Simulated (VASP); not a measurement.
A run of VASP 6.6.1 is set up as follows.

File INCAR:

```
PREC = Accurate ; ENCUT = 500
EDIFF = 1E-6 ; ISMEAR = 0
SIGMA = 0.2 ; LREAL = False
LASPH = True ; NELM = 120
ALGO = Normal ; ISIF = 2
LWAVE = False ; LCHARG = False
GGA = PE ; NBANDS = 26
GGA_COMPAT = False
```

File KPOINTS:

```
regular mesh
0
Gamma
  4 4 4
```

POSCAR

```
Si3IrRu
1.0
    4.4967659325      0.0000000000      0.0000000000
    0.0000000000      4.4967659325      0.0000000000
    0.0000000000      0.0000000000      4.4967659325
Si Ru Ir
3 1 1
Direct
    0.5000000000      0.5000000000      0.0000000000
    0.0000000000      0.5000000000      0.5000000000
    0.5000000000      0.0000000000      0.5000000000
    0.5000000000      0.5000000000      0.5000000000
    0.0000000000      0.0000000000      0.0000000000
```

Potentials or basis: VASP PAW PBE potentials, release 64 (Si, Ru_pv, Ir).

The run is started by

```sh
$ cat potpaw_PBE.64/Si/POTCAR potpaw_PBE.64/Ru_pv/POTCAR potpaw_PBE.64/Ir/POTCAR > POTCAR
$ mpirun -np 1 vasp_std > vasp.out
```

**Question.** What does it give for the pressure?

**Answer.** 0.5 GPa.

The PBE single point behind this (5 atoms in its input) took 29 s of wall time on one MPI rank of Intel Xeon 6975P-C (Granite Rapids). The host was shared with other jobs, which can slow a run.
